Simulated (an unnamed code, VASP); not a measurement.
## Two plane-wave programs on SnSe2

```
Sn Se
1.0
     3.81100    0.00000    0.00000
    -1.90550    3.30042    0.00000
     0.00000    0.00000    6.13600
Sn Se
1 2
Direct
  0.00000 0.00000 0.00000
  0.33333 0.66667 0.24900
  0.66667 0.33333 0.75100
```

Alike in both runs: task relaxation of cell and atoms; functional PBE; k mesh 6 × 6 × 4; no spin polarisation.

```csv
,VASP,unnamed code
version,VASP 6.6.1,unnamed code
potentials or method,"VASP PAW PBE potentials, release 64 (Sn_d, Se), cutoff 600 eV","plane waves, PAW"
occupations,"gaussian, width 0.01 eV",fixed
valence electrons in the cell,26,46
```

The unnamed code gave:

| Quantity | Value |
| --- | --- |
| relaxed volume (Å³/atom) | 30.00 |
| relaxed cell length with the largest relative difference (Å) | 6.916 |

Q: Estimate VASP's values.

A: Relaxed volume (Å³/atom): 29.98; relaxed cell length with the largest relative difference (Å): 6.908.

VASP's potentials hold 26 valence electrons a cell and the unnamed code's 46, so a difference there can come from the potentials and not from the codes.

Noted on VASP's run: the volume moved by over 15 %.
